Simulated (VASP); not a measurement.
# SnSe (Fm-3m) in VASP: further runs

SnSe is run at these levels: PBE+D3(BJ); tasks: single point, relaxation of cell and atoms.

Program: VASP 6.6.1. These are calculated values, not measurements. Logs are shortened: lines on timing, memory, paths and dates and some standing lists are left out, and cuts for length are marked.

## (1) The cell of the first run

The structure is cubic, space group Fm-3m (No. 225). The conventional cell has a = 5.973 Å, b = 5.973 Å, c = 5.973 Å, α = 90.00°, β = 90.00°, γ = 90.00°. Sn (site symmetry m-3m) has 6 Se at 2.99 Å within 3.9 Å. Within 3.9 Å of Se (site symmetry m-3m) lie 6 Sn at 2.99 Å.

## (2) Single point, PBE+D3(BJ)

INCAR reads:

```
SYSTEM = SnSe
PREC = Accurate ; ENCUT = 520
EDIFF = 1E-6 ; ISMEAR = 0
SIGMA = 0.02 ; LREAL = .False.
LASPH = .True. ; NELM = 60
ALGO = Normal ; ISIF = 2
LWAVE = .False. ; LCHARG = .False.
GGA = PE ; IVDW = 12
NBANDS = 17
```

KPOINTS reads:

```
Automatic mesh
0
Gamma
  8 8 8
  0 0 0
```

POSCAR reads:

```
SnSe
1.0
    0.0000000000      2.9867117087      2.9867117087
    2.9867117087      0.0000000000      2.9867117087
    2.9867117087      2.9867117087      0.0000000000
Sn Se
1 1
Direct
    0.0000000000      0.0000000000      0.0000000000
    0.5000000000      0.5000000000      0.5000000000
```

Potentials or basis: VASP PAW PBE potentials, release 64 (Sn_d, Se).

Launch:

```console
cat potpaw_PBE.64/Sn_d/POTCAR potpaw_PBE.64/Se/POTCAR > POTCAR
mpirun -np 1 vasp_std > vasp.out
```

OUTCAR:

```text
SYSTEM = SnSe
   PREC = Accurate
   ENCUT = 520
   EDIFF = 1E-6
   ISMEAR = 0
   LREAL = .False.
   LASPH = .True.
   NELM = 60
   ISIF = 2
   GGA = PE
   IVDW = 12
 IVDW          = 12

 ion  position               nearest neighbor table
   1  0.000  0.000  0.000-   2 2.99   2 2.99   2 2.99   2 2.99   2 2.99   2 2.99
   2  0.500  0.500  0.500-   1 2.99   1 2.99   1 2.99   1 2.99   1 2.99   1 2.99

  LATTYP: Found a face centered cubic cell.
 ALAT       =     5.9734234174

  Lattice vectors:

 A1 = (   0.0000000000,   2.9867117087,   2.9867117087)
 A2 = (   2.9867117087,   0.0000000000,   2.9867117087)
 A3 = (   2.9867117087,   2.9867117087,   0.0000000000)

Analysis of symmetry for initial positions (statically):
=====================================================================
 Subroutine PRICEL returns:
 Original cell was already a primitive cell.

 Routine SETGRP: Setting up the symmetry group for a
 face centered cubic supercell.

 Subroutine GETGRP returns: Found 48 space group operations
 (whereof 48 operations were pure point group operations)
 out of a pool of 48 trial point group operations.

The static configuration has the point symmetry O_h .

Analysis of symmetry for dynamics (positions and initial velocities):
=====================================================================
 Subroutine PRICEL returns:
 Original cell was already a primitive cell.

 Routine SETGRP: Setting up the symmetry group for a
 face centered cubic supercell.

 Subroutine GETGRP returns: Found 48 space group operations
 (whereof 48 operations were pure point group operations)
 out of a pool of 48 trial point group operations.

The dynamic configuration has the point symmetry O_h .

 Subroutine INISYM returns: Found 48 space group operations
 (whereof 48 operations are pure point group operations),
 and found     1 'primitive' translations

----------------------------------------------------------------------------------------

                                     Primitive cell

  volume of cell :      53.2856

  direct lattice vectors                    reciprocal lattice vectors
     0.000000000  2.986711709  2.986711709    -0.167408190  0.167408190  0.167408190
     2.986711709  0.000000000  2.986711709     0.167408190 -0.167408190  0.167408190
     2.986711709  2.986711709  0.000000000     0.167408190  0.167408190 -0.167408190

  length of vectors
     4.223848205  4.223848205  4.223848205     0.289959490  0.289959490  0.289959490

[... 80 lines left out ...]
   EDIFF  = 0.1E-05   stopping-criterion for ELM
   LREAL  =      F    real-space projection
   EDIFFG = 0.1E-04   stopping-criterion for IOM
   NSW    =      0    number of steps for IOM
   IBRION =     -1    ionic relax: 0-MD 1-quasi-New 2-CG
   NFREE  =      0    steps in history (QN), initial steepest desc. (CG)
   ISIF   =      2    stress and relaxation
   ISYM   =      2    0-nonsym 1-usesym 2-fastsym
   POTIM  = 0.5000    time-step for ionic-motion
   TEBEG  =    0.0;   TEEND  =   0.0 temperature during run
   PSTRESS=    0.0 pullay stress
   NELECT =      20.0000    total number of electrons
   NUPDOWN=      -1.0000    fix difference up-down
   EMIN   =  10.00;   EMAX   =-10.00  energy-range for DOS
   EFERMI =   0.00;   METHOD = LEGACY
   ISMEAR =     0;   SIGMA  =   0.02  broadening in eV -4-tet -1-fermi 0-gaus
   EFERMI_NEDOS =   21; number of points for ismear=-14 and -15
   IALGO  =     38    algorithm
   IMIX   =      4    mixing-type and parameters
     AMIX     =   0.40;   BMIX     =  1.00
     AMIX_MAG =   1.60;   BMIX_MAG =  1.00
  volume/ion in A,a.u.               =      26.64       179.79
  Fermi-wavevector in a.u.,A,eV,Ry     =   1.180905  2.231586 18.973814  1.394536
  Thomas-Fermi vector in A             =   2.317188
   LORBIT       =      0    0 simple, 1 ext, 2 COOP (PROOUT), +10 PAW based schemes
   GGA     = PE    functional components
   LHFCALC =     F    Hartree Fock is set to
   AEXX    =    0.0000 exact exchange contribution
   IVDW    =    12    specifies the selected vdW correction
   LEPSILON=     F    determine dielectric tensor
   LRPA    =     F    only Hartree local field effects (RPA)
 non-spin polarized calculation
 Gauss-broadening in eV      SIGMA  =   0.02
  energy-cutoff  :      520.00
  volume of cell :       53.29
 maximum number of plane-waves:      1459
   NGX = 15   NGY = 15   NGZ = 15

 number of electron      20.0000008 magnetization

 Free energy of the ion-electron system (eV)
  ---------------------------------------------------
  ext. energy  EPLUGINS =         0.00000000
  ---------------------------------------------------
  free energy    TOTEN  =        -8.20645122 eV

  energy without entropy =       -8.20645122  energy(sigma->0) =       -8.20645122

 E-fermi :   6.0038     XC(G=0):  -9.7062

 val. band max:        5.8288271108   @ k =   0.5000   0.0000   0.0000
 cond. band min:       6.5153087547   @ k =   0.5000   0.0000   0.0000
 fundamental gap:      0.6864816439
 Fermi energy:         6.0038077491

 k-point     1 :       0.0000    0.0000    0.0000
  band No.  band energies     occupation
      1     -15.7523      2.00000
      2     -15.7523      2.00000
      3     -15.7523      2.00000
      4     -15.7511      2.00000
      5     -15.7511      2.00000
      6      -8.1791      2.00000
[... 457 lines left out ...]
      4     -15.7426      2.00000
      5     -15.7368      2.00000
      6      -7.0392      2.00000
[... 9 lines left out ...]
     16      16.7156      0.00000
     17      16.7785      0.00000

 [... further k-points ...]

------------------------ aborting loop because EDIFF is reached ----------------------------------------

 Edisp (eV)   -0.72374

 E8    (eV) :    -0.3262

  FORCE on cell =-STRESS in cart. coord.  units (eV):
  Direction    XX          YY          ZZ          XY          YZ          ZX
  --------------------------------------------------------------------------------------
  -------------------------------------------------------------------------------------
  Total      -0.01178    -0.01178    -0.01178     0.00000    -0.00000     0.00000
  in kB      -0.35416    -0.35416    -0.35416     0.00000    -0.00000     0.00000
  external pressure =       -0.35 kB  Pullay stress =        0.00 kB

 VOLUME and BASIS-vectors are now :
 -----------------------------------------------------------------------------
  energy-cutoff  :      520.00
  volume of cell :       53.29
      direct lattice vectors                 reciprocal lattice vectors
     0.000000000  2.986711709  2.986711709    -0.167408190  0.167408190  0.167408190
     2.986711709  0.000000000  2.986711709     0.167408190 -0.167408190  0.167408190
     2.986711709  2.986711709  0.000000000     0.167408190  0.167408190 -0.167408190

 POSITION                                       TOTAL-FORCE (eV/Angst)
 -----------------------------------------------------------------------------------
      0.00000      0.00000      0.00000         0.000000     -0.000000      0.000000
      2.98671      2.98671      2.98671        -0.000000      0.000000     -0.000000
 -----------------------------------------------------------------------------------
    total drift:                                0.000000     -0.000000     -0.000000

  FREE ENERGIE OF THE ION-ELECTRON SYSTEM (eV)
  ---------------------------------------------------
  free  energy   TOTEN  =        -8.9301924924 eV

  energy  without entropy=       -8.9301924924  energy(sigma->0) =       -8.93019249
```

OSZICAR:

```text
N       E                     dE             d eps       ncg     rms          rms(c)
DAV:   1     0.134227500859E+03    0.13423E+03   -0.96748E+03  1002   0.145E+03
DAV:   2     0.454916575741E+01   -0.12968E+03   -0.12541E+03  1035   0.350E+02
DAV:   3    -0.805569866789E+01   -0.12605E+02   -0.12513E+02  1243   0.955E+01
DAV:   4    -0.836834015595E+01   -0.31264E+00   -0.31242E+00  1168   0.159E+01
DAV:   5    -0.837680808160E+01   -0.84679E-02   -0.84675E-02  1395   0.256E+00    0.319E+00
DAV:   6    -0.820609135098E+01    0.17072E+00   -0.41422E-01  1406   0.377E+00    0.192E+00
DAV:   7    -0.820451357108E+01    0.15778E-02   -0.77817E-02  1160   0.125E+00    0.927E-01
DAV:   8    -0.820654549547E+01   -0.20319E-02   -0.81796E-03  1192   0.809E-01    0.113E-01
DAV:   9    -0.820638494894E+01    0.16055E-03   -0.12575E-03  1429   0.302E-01    0.485E-02
DAV:  10    -0.820644587774E+01   -0.60929E-04   -0.15724E-04  1166   0.711E-02    0.113E-02
DAV:  11    -0.820645094622E+01   -0.50685E-05   -0.18545E-05  1324   0.378E-02    0.293E-03
DAV:  12    -0.820645121823E+01   -0.27201E-06   -0.12336E-06  1043   0.111E-02
   1 F= -.89301925E+01 E0= -.89301925E+01  d E =-.503421E-37
```

stdout:

```text
POSCAR found type information on POSCAR SnSe
 POSCAR found :  2 types and       2 ions
 scaLAPACK will be used
 LDA part: xc-table for (Slater+PW92), standard interpolation
 POSCAR, INCAR and KPOINTS ok, starting setup
 FFT: planning ... GRIDC
 FFT: planning ... GRID_SOFT
 FFT: planning ... GRID
 WAVECAR not read
 entering main loop
```

Wall time 27 s (1 thread of Intel Xeon 8259CL, shared host); peak memory 0.2 GiB.

Results:

| Property | Result |
| --- | --- |
| Free energy | -8.9302 eV |
| Pressure | 0.0 GPa |
| Band gap on the k mesh | 0.69 eV |
| Dispersion energy per atom | -0.362 eV |

Caveat: semilocal functionals underestimate gaps, and a narrow one can read as zero; spin-orbit coupling is left out, which moves the levels of the heavy elements. A k mesh can miss the band edges.

## (3) Relaxation of cell and atoms, PBE+D3(BJ)

This run uses another cell than the first one, of 27.27 Å³/atom.

INCAR reads:

```
SYSTEM = SnSe
PREC = Accurate
ENCUT = 600
EDIFF = 1E-6
ISMEAR = 0
SIGMA = 0.02
LREAL = .False.
LASPH = .True.
NELM = 60
ALGO = Normal
ISIF = 3
LWAVE = .False.
LCHARG = .False.
GGA = PE
IVDW = 12
IBRION = 2
NSW = 90
EDIFFG = -0.02
```

KPOINTS reads:

```
regular mesh
0
Gamma
  8 8 8
  0 0 0
```

POSCAR reads:

```
SnSe
1.0
    0.0000000000      3.0100000000      3.0100000000
    3.0100000000      0.0000000000      3.0100000000
    3.0100000000      3.0100000000      0.0000000000
Sn Se
1 1
Direct
    0.0000000000      0.0000000000      0.0000000000
    0.5000000000      0.5000000000      0.5000000000
```

Potentials or basis: VASP PAW PBE potentials, release 64 (Sn_d, Se).

Launch:

```console
cat potpaw_PBE.64/Sn_d/POTCAR potpaw_PBE.64/Se/POTCAR > POTCAR
mpirun -np 1 vasp_std > vasp.out
```

OUTCAR:

```text
SYSTEM = SnSe
   PREC = Accurate
   ENCUT = 600
   EDIFF = 1E-6
   ISMEAR = 0
   LREAL = .False.
   LASPH = .True.
   NELM = 60
   ISIF = 3
   GGA = PE
   IVDW = 12
   IBRION = 2
   NSW = 90
   EDIFFG = -0.02
 IVDW          = 12

 ion  position               nearest neighbor table
   1  0.000  0.000  0.000-   2 3.01   2 3.01   2 3.01   2 3.01   2 3.01   2 3.01
   2  0.500  0.500  0.500-   1 3.01   1 3.01   1 3.01   1 3.01   1 3.01   1 3.01

  LATTYP: Found a face centered cubic cell.
 ALAT       =     6.0200000000

  Lattice vectors:

 A1 = (   0.0000000000,   3.0100000000,   3.0100000000)
 A2 = (   3.0100000000,   0.0000000000,   3.0100000000)
 A3 = (   3.0100000000,   3.0100000000,   0.0000000000)

Analysis of symmetry for initial positions (statically):
=====================================================================
 Subroutine PRICEL returns:
 Original cell was already a primitive cell.

 Routine SETGRP: Setting up the symmetry group for a
 face centered cubic supercell.

 Subroutine GETGRP returns: Found 48 space group operations
 (whereof 48 operations were pure point group operations)
 out of a pool of 48 trial point group operations.

The static configuration has the point symmetry O_h .

Analysis of symmetry for dynamics (positions and initial velocities):
=====================================================================
 Subroutine PRICEL returns:
 Original cell was already a primitive cell.

 Routine SETGRP: Setting up the symmetry group for a
 face centered cubic supercell.

[... 153 lines left out ...]

  energy without entropy =       -8.21902984  energy(sigma->0) =       -8.21902984

------------------------ aborting loop because EDIFF is reached ----------------------------------------

 Edisp (eV)   -0.70660

 E8    (eV) :    -0.3185
[... 71 lines left out ...]
--------------------------------------- Ionic step        3  -------------------------------------------

 number of electron      19.9999998 magnetization

 Free energy of the ion-electron system (eV)
  ---------------------------------------------------
  ext. energy  EPLUGINS =         0.00000000
  ---------------------------------------------------
  free energy    TOTEN  =        -8.20678296 eV

  energy without entropy =       -8.20678296  energy(sigma->0) =       -8.20678296

 E-fermi :   5.9108     XC(G=0):  -9.7051

 val. band max:        5.8263622203   @ k =   0.5000   0.0000   0.0000
 cond. band min:       6.5116769410   @ k =   0.5000   0.0000   0.0000
 fundamental gap:      0.6853147207
 Fermi energy:         5.9108089366

 k-point     1 :       0.0000    0.0000    0.0000
  band No.  band energies     occupation
      1     -15.7548      2.00000
      2     -15.7548      2.00000
      3     -15.7548      2.00000
      4     -15.7536      2.00000
      5     -15.7536      2.00000
      6      -8.1801      2.00000
      7       0.8555      2.00000
      8       3.5890      2.00000
      9       3.5890      2.00000
     10       3.5890      2.00000
     11      10.2507      0.00000
     12      10.2507      0.00000
     13      10.2507      0.00000
     14      11.6834      0.00000
[... 377 lines left out ...]
      1     -15.7688      2.00000
      2     -15.7575      2.00000
      3     -15.7493      2.00000
      4     -15.7451      2.00000
      5     -15.7394      2.00000
      6      -7.0407      2.00000
      7      -1.8836      2.00000
      8       2.0125      2.00000
      9       2.5727      2.00000
     10       5.0662      2.00000
     11       6.8767      0.00000
     12       9.0025      0.00000
     13       9.9287      0.00000
     14      13.0650      0.00000

 [... further k-points ...]

------------------------ aborting loop because EDIFF is reached ----------------------------------------

 Edisp (eV)   -0.72357

 E8    (eV) :    -0.3261
[... 25 lines left out ...]
  FREE ENERGIE OF THE ION-ELECTRON SYSTEM (eV)
  ---------------------------------------------------
  free  energy   TOTEN  =        -8.9303543714 eV

  energy  without entropy=       -8.9303543714  energy(sigma->0) =       -8.93035437

 reached required accuracy - stopping structural energy minimisation
```

OSZICAR:

```text
N       E                     dE             d eps       ncg     rms          rms(c)
DAV:   1     0.136494461393E+03    0.13649E+03   -0.11084E+04   818   0.195E+03
DAV:   2     0.497430989892E+01   -0.13152E+03   -0.12916E+03   866   0.406E+02
DAV:   3    -0.805752983822E+01   -0.13032E+02   -0.12858E+02  1052   0.107E+02
DAV:   4    -0.839310045070E+01   -0.33557E+00   -0.33546E+00   896   0.193E+01
[... 23 lines left out ...]
DAV:   3    -0.820685438543E+01    0.14299E-02   -0.47595E-03   988   0.110E+00    0.367E-02
DAV:   4    -0.820679069120E+01    0.63694E-04   -0.19098E-04   812   0.157E-01    0.117E-02
DAV:   5    -0.820678448707E+01    0.62041E-05   -0.13157E-05  1166   0.440E-02    0.666E-03
DAV:   6    -0.820678293595E+01    0.15511E-05   -0.17612E-06   474   0.218E-02    0.965E-04
DAV:   7    -0.820678295755E+01   -0.21595E-07   -0.45013E-07   424   0.106E-02
   3 F= -.89303544E+01 E0= -.89303544E+01  d E =-.472919E-02
```

CONTCAR:

```text
SnSe
   1.00000000000000
    -0.0000000000000000    2.9869390054059903    2.9869390054059903
     2.9869390054059903    0.0000000000000000    2.9869390054059903
     2.9869390054059903    2.9869390054059903   -0.0000000000000000
  Sn              Se
     1     1
Direct
     0.0000000000000000    0.0000000000000000    0.0000000000000000
     0.5000000000000000    0.5000000000000000    0.5000000000000000

  0.00000000E+00  0.00000000E+00  0.00000000E+00
  0.00000000E+00  0.00000000E+00  0.00000000E+00
```

It took 1.7 min on 1 thread of Intel Xeon 8259CL, shared host; peak memory 0.24 GiB.

What came out:

```yaml
Free_energy: -8.9304 eV
Relaxed_volume: 26.65 Å³/atom
Relaxed_cell: a = 4.224 Å, b = 4.224 Å, c = 4.224 Å, α = 60.00°, β = 60.00°, γ = 60.00°
Space_group_after_relaxing_to_0.1_Å: Fm-3m (No. 225)
Energy_gained_by_relaxing: 2.4 meV/atom
Ionic_steps: 3
Pressure_after_relaxing: 0.0 GPa
Band_gap_on_the_k_mesh: 0.69 eV
Dispersion_energy_per_atom: -0.362 eV
```

The path:
```csv
step,energy change (eV),largest force (eV/Å),pressure (GPa),volume (Å³)
1,0.0000,0.0000,-1.20,54.54
2,-0.0043,0.0000,0.37,52.94
3,-0.0047,0.0000,0.00,53.30
```

Final structure:
```
Sn Se
1.0
     0.00000    2.98694    2.98694
     2.98694    0.00000    2.98694
     2.98694    2.98694    0.00000
Sn Se
1 1
Direct
  0.00000 0.00000 0.00000
  0.50000 0.50000 0.50000
```

Levels at points of the mesh, in eV from the valence-band top:
```csv
k point,band 7,band 8,band 9,band 10,band 11,band 12,band 13,band 14
"(0.00, 0.00, 0.00)",-4.97,-2.24,-2.24,-2.24,4.42,4.42,4.42,5.86
"(0.50, 0.00, 0.00)",-8.15,-1.99,-1.99,0.00,0.69,1.26,1.26,8.33
"(0.50, 0.50, 0.00)",-5.99,-5.61,-3.73,-3.73,2.97,5.50,5.50,6.14
```

Caveat: semilocal functionals underestimate gaps, and a narrow one can read as zero; spin-orbit coupling is left out, which moves the levels of the heavy elements. A k mesh can miss the band edges.
